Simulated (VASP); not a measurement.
# Co (P6_3/mmc) in VASP: a series of runs

Runs on Co. Level: r2SCAN. Tasks: single point.

Everything below comes from runs of VASP 6.6.1. Logs are shortened: lines on timing, memory, paths and dates and some standing lists are left out, and cuts for length are marked.

## (1) The cell of the first run

The structure is hexagonal, space group P6_3/mmc (No. 194). The conventional cell has a = 2.427 Å, b = 2.427 Å, c = 3.913 Å, α = 90.00°, β = 90.00°, γ = 120.00°. Within 3.2 Å of Co (site symmetry -6m2) lie 12 Co at 2.41 to 2.43 Å.

## (2) Single point, r2SCAN

POSCAR

```
Co
1.0
    2.4271453599      0.0000000000      0.0000000000
   -1.2135726799      2.1019695403      0.0000000000
    0.0000000000      0.0000000000      3.9126468420
Co
2
Direct
    0.3333333333      0.6666666667      0.2500000000
    0.6666666667      0.3333333333      0.7500000000
```

INCAR.step1

```
SYSTEM = Co
ALGO = Normal
EDIFF = 1E-5
ENCUT = 660
GGA = PE
GGA_COMPAT = .False.
ISMEAR = -1
LASPH = .True.
LCHARG = .False.
LREAL = .False.
LWAVE = .True.
NBANDS = 16
NELM = 120
PREC = Accurate
SIGMA = 0.3
```

INCAR.step2

```
SYSTEM = Co
ALGO = Normal
EDIFF = 1E-6
ENCUT = 660
GGA_COMPAT = .False.
ISIF = 2
ISMEAR = -1
ISTART = 1
LASPH = .True.
LCHARG = .False.
LMIXTAU = .True.
LREAL = .False.
LWAVE = .False.
METAGGA = R2SCAN
NBANDS = 16
NELM = 120
PREC = Accurate
SIGMA = 0.3
```

KPOINTS

```
k-points
0
Gamma
  15 15 8
  0 0 0
```

Potentials or basis: VASP PAW PBE potentials, release 64 (Co).

On the command line:

```sh
> cat potpaw_PBE.64/Co/POTCAR > POTCAR
> cp INCAR.step1 INCAR
> mpirun -np 1 vasp_std > vasp.out
> cp INCAR.step2 INCAR
> mpirun -np 1 vasp_std > vasp.out
```

OUTCAR:

```text
SYSTEM = Co
   EDIFF = 1E-6
   ENCUT = 660
   ISIF = 2
   ISMEAR = -1
   ISTART = 1
   LASPH = .True.
   LREAL = .False.
   METAGGA = R2SCAN
   NELM = 120
   PREC = Accurate

 ion  position               nearest neighbor table
   1  0.333  0.667  0.250-   2 2.41   2 2.41   2 2.41   2 2.41   2 2.41   2 2.41
   2  0.667  0.333  0.750-   1 2.41   1 2.41   1 2.41   1 2.41   1 2.41   1 2.41

  LATTYP: Found a hexagonal cell.
 ALAT       =     2.4271453599
 C/A-ratio  =     1.6120364716

  Lattice vectors:

 A1 = (   2.4271453599,   0.0000000000,   0.0000000000)
 A2 = (  -1.2135726799,   2.1019695403,   0.0000000000)
 A3 = (   0.0000000000,   0.0000000000,   3.9126468420)

Analysis of symmetry for initial positions (statically):
=====================================================================
 Subroutine PRICEL returns:
 Original cell was already a primitive cell.

 Routine SETGRP: Setting up the symmetry group for a
 hexagonal supercell.

 Subroutine GETGRP returns: Found 24 space group operations
 (whereof 12 operations were pure point group operations)
 out of a pool of 24 trial point group operations.

The static configuration has the point symmetry D_3d.
 The point group associated with its full space group is D_6h.

Analysis of symmetry for dynamics (positions and initial velocities):
=====================================================================
 Subroutine PRICEL returns:
 Original cell was already a primitive cell.

 Routine SETGRP: Setting up the symmetry group for a
 hexagonal supercell.

 Subroutine GETGRP returns: Found 24 space group operations
 (whereof 12 operations were pure point group operations)
 out of a pool of 24 trial point group operations.

The dynamic configuration has the point symmetry D_3d.
 The point group associated with its full space group is D_6h.

 Subroutine INISYM returns: Found 24 space group operations
 (whereof 12 operations are pure point group operations),
 and found     1 'primitive' translations

----------------------------------------------------------------------------------------

                                     Primitive cell

  volume of cell :      19.9615

  direct lattice vectors                    reciprocal lattice vectors
     2.427145360  0.000000000  0.000000000     0.412006638  0.237872143  0.000000000
    -1.213572680  2.101969540  0.000000000     0.000000000  0.475744287  0.000000000
     0.000000000  0.000000000  3.912646842     0.000000000  0.000000000  0.255581462

  length of vectors
     2.427145360  2.427145360  3.912646842     0.475744287  0.475744287  0.255581462

  position of ions in fractional coordinates (direct lattice)
     0.333333333  0.666666667  0.250000000
     0.666666667  0.333333333  0.750000000

  ion indices of the primitive-cell ions
   primitive index   ion index
                 1           1
                 2           2

----------------------------------------------------------------------------------------

 KPOINTS: k-points

Automatic generation of k-mesh.
 Grid dimensions read from file:
 generate k-points for:   15   15    8

 Generating k-lattice:

  Cartesian coordinates                     Fractional coordinates (reciprocal lattice)
     0.027467109  0.015858143  0.000000000     0.066666667  0.000000000  0.000000000
     0.000000000  0.031716286  0.000000000     0.000000000  0.066666667  0.000000000
     0.000000000  0.000000000  0.031947683     0.000000000  0.000000000  0.125000000

  Length of vectors
     0.031716286  0.031716286  0.031947683

  Shift w.r.t. Gamma in fractional coordinates (k-lattice)
     0.000000000  0.000000000  0.000000000

 Subroutine IBZKPT returns following result:
 ===========================================

 Found    135 irreducible k-points:

 Following reciprocal coordinates:
            Coordinates               Weight
  0.000000  0.000000  0.000000      1.000000
  0.066667 -0.000000  0.000000      6.000000
  0.133333 -0.000000  0.000000      6.000000
  0.200000  0.000000  0.000000      6.000000
  0.266667 -0.000000  0.000000      6.000000
  0.333333  0.000000  0.000000      6.000000
[... 16 lines left out ...]
  0.333333  0.200000  0.000000     12.000000
  0.400000  0.200000  0.000000      6.000000
 [... further k-points ...]
   k-points           NKPTS =    135   k-points in BZ     NKDIM =    135   number of bands    NBANDS=     16
   number of dos      NEDOS =    301   number of ions     NIONS =      2
   total plane-waves  NPLWV =  14400
   dimension x,y,z NGX =    20 NGY =   20 NGZ =   36
   dimension x,y,z NGXF=    40 NGYF=   40 NGZF=   72
   ions per type =               2
   NGX,Y,Z   is equivalent  to a cutoff of  13.70, 13.70, 15.30 a.u.
   NGXF,Y,Z  is equivalent  to a cutoff of  27.40, 27.40, 30.59 a.u.
 SYSTEM =  Co
   PREC   = accura    normal or accurate (medium, high low for compatibility)
   ISTART =      1    job   : 0-new  1-cont  2-samecut
   ICHARG =      0    charge: 1-file 2-atom 10-const
   ISPIN  =      1    spin polarized calculation?
   LNONCOLLINEAR =      F non collinear calculations
   LSORBIT =      F    spin-orbit coupling
   LASPH  =      T    aspherical Exc in radial PAW
   ENCUT  =  660.0 eV  48.51 Ry    6.96 a.u.   5.08  5.08  8.20*2*pi/ulx,y,z
   NELM   =    120;   NELMIN=  2; NELMDL=  0     # of ELM steps
   EDIFF  = 0.1E-05   stopping-criterion for ELM
   LREAL  =      F    real-space projection
   EDIFFG = 0.1E-04   stopping-criterion for IOM
   NSW    =      0    number of steps for IOM
   IBRION =     -1    ionic relax: 0-MD 1-quasi-New 2-CG
   NFREE  =      0    steps in history (QN), initial steepest desc. (CG)
   ISIF   =      2    stress and relaxation
   ISYM   =      2    0-nonsym 1-usesym 2-fastsym
   POTIM  = 0.5000    time-step for ionic-motion
   TEBEG  =    0.0;   TEEND  =   0.0 temperature during run
   PSTRESS=    0.0 pullay stress
   NELECT =      18.0000    total number of electrons
   NUPDOWN=      -1.0000    fix difference up-down
   EMIN   =  10.00;   EMAX   =-10.00  energy-range for DOS
   EFERMI =   0.00;   METHOD = LEGACY
   ISMEAR =    -1;   SIGMA  =   0.30  broadening in eV -4-tet -1-fermi 0-gaus
   EFERMI_NEDOS =   21; number of points for ismear=-14 and -15
   IALGO  =     38    algorithm
   IMIX   =      4    mixing-type and parameters
     AMIX     =   0.40;   BMIX     =  1.00
     AMIX_MAG =   1.60;   BMIX_MAG =  1.00
  volume/ion in A,a.u.               =       9.98        67.35
  Fermi-wavevector in a.u.,A,eV,Ry     =   1.581617  2.988823 34.035150  2.501513
  Thomas-Fermi vector in A             =   2.681665
   LORBIT       =      0    0 simple, 1 ext, 2 COOP (PROOUT), +10 PAW based schemes
   METAGGA = R2SCAN    functional components
   LHFCALC =     F    Hartree Fock is set to
   AEXX    =    0.0000 exact exchange contribution
   IVDW    =     0    specifies the selected vdW correction
   LEPSILON=     F    determine dielectric tensor
   LRPA    =     F    only Hartree local field effects (RPA)
 non-spin polarized calculation
  energy-cutoff  :      660.00
  volume of cell :       19.96
 maximum number of plane-waves:       783
   NGX = 11   NGY = 11   NGZ = 17

 number of electron      18.0000007 magnetization

 Free energy of the ion-electron system (eV)
  ---------------------------------------------------
  ext. energy  EPLUGINS =         0.00000000
  ---------------------------------------------------
  free energy    TOTEN  =       -26.05397798 eV

  energy without entropy =      -24.94370551  energy(sigma->0) =      -25.49884175

 E-fermi :  11.2649     XC(G=0): -15.1858

 val. band max:       11.2640451307   @ k =   0.2000   0.0000   0.3750
 cond. band min:      11.2686045655   @ k =   0.2000   0.2000   0.3750
 fundamental gap:      0.0045594348
 Fermi energy:        11.2648726524

 k-point     1 :       0.0000    0.0000    0.0000
  band No.  band energies     occupation
      1       1.4620      2.00000
      2       6.0051      2.00000
      3       9.2582      1.99751
      4       9.2639      1.99747
      5       9.2639      1.99747
      6       9.6604      1.99053
[... 8 lines left out ...]
     15      38.4282      0.00000
     16      38.7177      0.00000

 k-point     2 :       0.0667   -0.0000    0.0000
  band No.  band energies     occupation
      1       1.6353      2.00000
      2       6.1164      2.00000
      3       9.0333      1.99882
      4       9.3521      1.99660
      5       9.4557      1.99520
      6       9.6153      1.99185
[... 8 lines left out ...]
     15      36.2519      0.00000
     16      36.8352      0.00000

 k-point     3 :       0.1333   -0.0000    0.0000
  band No.  band energies     occupation
      1       2.1436      2.00000
      2       6.4166      2.00000
      3       8.7496      1.99954
      4       9.1564      1.99823
      5       9.4554      1.99521
      6       9.6069      1.99207
[... 8 lines left out ...]
     15      34.6639      0.00000
     16      35.1114      0.00000

 k-point     4 :       0.2000    0.0000    0.0000
  band No.  band energies     occupation
      1       2.9485      2.00000
      2       6.7872      2.00000
      3       8.3903      1.99986
      4       8.4623      1.99982
      5       9.3052      1.99709
      6       9.6571      1.99064
[... 8 lines left out ...]
     15      32.6782      0.00000
     16      34.2737      0.00000
[... 324 lines left out ...]
 k-point    22 :       0.2667    0.2000    0.0000
  band No.  band energies     occupation
      1       6.3065      2.00000
      2       7.1505      2.00000
      3       7.3250      2.00000
      4       7.7225      1.99999
      5       8.8199      1.99942
      6       9.4121      1.99585
[... 8 lines left out ...]
     15      23.6043      0.00000
     16      29.4904      0.00000

 k-point    23 :       0.3333    0.2000    0.0000
  band No.  band energies     occupation
      1       6.8619      2.00000
      2       7.0214      2.00000
      3       7.1477      2.00000
      4       7.9508      1.99997
      5       8.8133      1.99944
      6       9.2032      1.99793
[... 8 lines left out ...]
     15      23.7619      0.00000
     16      27.3488      0.00000

 k-point    24 :       0.4000    0.2000    0.0000
  band No.  band energies     occupation
      1       6.9786      2.00000
      2       7.0121      2.00000
      3       7.0762      2.00000
      4       8.0943      1.99995
      5       8.8466      1.99937
      6       9.0933      1.99856
[... 8 lines left out ...]
     15      24.2085      0.00000
     16      26.0205      0.00000

 [... further k-points ...]
[... 5 lines left out ...]
  --------------------------------------------------------------------------------------
  -------------------------------------------------------------------------------------
  Total        0.6075796      0.6075796      0.5903617      0.0000000      0.0000000      0.0000000
  in kB       48.7664224     48.7664224     47.3844598      0.0000000      0.0000000      0.0000000
  external PRESSURE =      48.3057682 kB  Pullay stress =       0.0000000 kB

 VOLUME and BASIS-vectors are now :
 -----------------------------------------------------------------------------
  energy-cutoff  :      660.00
  volume of cell :       19.96
      direct lattice vectors                 reciprocal lattice vectors
     2.427145360  0.000000000  0.000000000     0.412006638  0.237872143  0.000000000
    -1.213572680  2.101969540  0.000000000     0.000000000  0.475744287  0.000000000
     0.000000000  0.000000000  3.912646842     0.000000000  0.000000000  0.255581462

 POSITION                                       TOTAL-FORCE (eV/Angst)
 -----------------------------------------------------------------------------------
     -0.00000      1.40131      0.97816         0.000000      0.000000      0.000000
      1.21357      0.70066      2.93449        -0.000000     -0.000000      0.000000
 -----------------------------------------------------------------------------------
    total drift:                                0.000000     -0.000000     -0.000000

  FREE ENERGIE OF THE ION-ELECTRON SYSTEM (eV)
  ---------------------------------------------------
  free  energy   TOTEN  =       -26.0539779817 eV

  energy  without entropy=      -24.9437055134  energy(sigma->0) =      -25.49884175
```

Wall time 2.4 min (1 thread of Intel Xeon (Emerald Rapids), shared host); peak memory 0.19 GiB.

What came out:

```yaml
Free_energy: -26.0540 eV
Pressure: 4.8 GPa
Band_gap_on_the_k_mesh: zero (bands 9 and 10 overlap by 1.70 eV)
```

Caveat: the cell stands under pressure; so wide a smearing shifts energies and pressures; the PAW data sets were made with another functional, which shifts forces and pressure a little; the run has no spin polarisation. Spin polarisation is off, so any magnetic state and its effect on volume and gap are missing.

## (3) Single point, r2SCAN

POSCAR is that of step 2.

INCAR.step1

```
SYSTEM = Co
  ALGO = Normal
  EDIFF = 1E-5
  ENCUT = 660
  GGA = PE
  GGA_COMPAT = .FALSE.
  ISMEAR = -1
  LASPH = .TRUE.
  LCHARG = .FALSE.
  LREAL = .FALSE.
  LWAVE = .TRUE.
  NBANDS = 16
  NELM = 120
  PREC = Accurate
  SIGMA = 0.1
```

INCAR.step2

```
SYSTEM = Co
  ALGO = Normal
  EDIFF = 1E-6
  ENCUT = 660
  GGA_COMPAT = .FALSE.
  ISIF = 2
  ISMEAR = -1
  ISTART = 1
  LASPH = .TRUE.
  LCHARG = .FALSE.
  LMIXTAU = .TRUE.
  LREAL = .FALSE.
  LWAVE = .FALSE.
  METAGGA = R2SCAN
  NBANDS = 16
  NELM = 120
  PREC = Accurate
  SIGMA = 0.1
```

KPOINTS

```
k-points
0
G
  2 2 2
  0 0 0
```

Potentials or basis: VASP PAW PBE potentials, release 64 (Co).

On the command line:

```sh
> cat potpaw_PBE.64/Co/POTCAR > POTCAR
> cp INCAR.step1 INCAR
> mpirun -np 1 vasp_std > vasp.out
> cp INCAR.step2 INCAR
> mpirun -np 1 vasp_std > vasp.out
```

Run time: 20 s. Hardware: 1 thread of Intel Xeon (Emerald Rapids), shared host; peak memory 0.14 GiB.

It converged, with:

```yaml
Free_energy: -23.3651 eV
Pressure: 15.8 GPa
Band_gap_on_the_k_mesh: zero (bands 9 and 10 overlap by 0.45 eV)
```

Stress tensor (GPa, compression positive):
```
15.29  0.00  0.00
 0.00 15.29  0.00
 0.00  0.00 16.74
```

Levels at points of the mesh, in eV from the Fermi level:
```csv
k point,band 6,band 7,band 8,band 9,band 10,band 11,band 12,band 13
"(0.00, 0.00, 0.00)",-1.98,-1.97,-1.21,-1.21,-0.33,0.14,0.14,7.85
"(0.50, 0.00, 0.00)",-2.04,-1.60,-0.07,0.12,0.43,2.00,4.17,10.95
"(0.00, 0.00, 0.50)",-2.41,-2.41,-2.41,-0.28,-0.28,-0.28,-0.28,16.74
"(0.50, 0.00, 0.50)",-1.08,-0.40,-0.40,0.05,0.05,1.86,1.86,8.60
```

Caveat: the k points lie up to 1.49 Å⁻¹ apart, too coarse for converged energies, forces and pressures; the PAW data sets were made with another functional, which shifts forces and pressure a little; the run has no spin polarisation. Spin polarisation is off, so any magnetic state and its effect on volume and gap are missing.

## (4) Single point, r2SCAN

POSCAR is that of step 3.

INCAR.step1

```
ALGO = Normal ; EDIFF = 1E-5
ENCUT = 660 ; GGA = PE
GGA_COMPAT = F ; ISMEAR = -1
LASPH = T ; LCHARG = F
LREAL = F ; LWAVE = T
NBANDS = 16 ; NELM = 120
PREC = Accurate ; SIGMA = 0.1
```

INCAR.step2

```
ALGO = Normal ; EDIFF = 1E-6
ENCUT = 660 ; GGA_COMPAT = F
ISIF = 2 ; ISMEAR = -1
ISTART = 1 ; LASPH = T
LCHARG = T ; LELF = T
LMIXTAU = T ; LREAL = F
LVHAR = T ; LWAVE = F
METAGGA = R2SCAN ; NBANDS = 16
NELM = 120 ; PREC = Accurate
SIGMA = 0.1
```

KPOINTS

```
k-points
0
Gamma
  5 5 3
```

On the command line:

```sh
> cat potpaw_PBE.64/Co/POTCAR > POTCAR
> cp INCAR.step1 INCAR
> mpirun -np 1 vasp_std > vasp.out
> cp INCAR.step2 INCAR
> mpirun -np 1 vasp_std > vasp.out
```

It took 56 s on 1 thread of Intel Xeon 8481C, shared host; peak memory 0.14 GiB.

Results (log left out):

| Property | Result |
| --- | --- |
| Free energy | -25.3777 eV |
| Pressure | 1.3 GPa |
| Band gap on the k mesh | zero (bands 9 and 10 overlap by 1.22 eV) |

Stress tensor (GPa, compression positive):
```
1.87 0.00 0.00
0.00 1.87 0.00
0.00 0.00 0.28
```

Levels at points of the mesh, in eV from the Fermi level:
```
           k point  band 5  band 6  band 7  band 8  band 9  band 10  band 11  band 12  band 13  band 14
(0.00, 0.00, 0.00)   -2.02   -1.67   -1.67   -1.25   -1.25    -0.09     0.08     0.08     7.96    23.62
```

Caveat: the k points lie up to 0.60 Å⁻¹ apart, too coarse for converged energies and pressures of a metal; the PAW data sets were made with another functional, which shifts forces and pressure a little; the run has no spin polarisation. Spin polarisation is off, so any magnetic state and its effect on volume and gap are missing.

(Part 1 of 2 ends here.)

The gap in the log of VASP goes by the Fermi energy; the results here count the filled bands.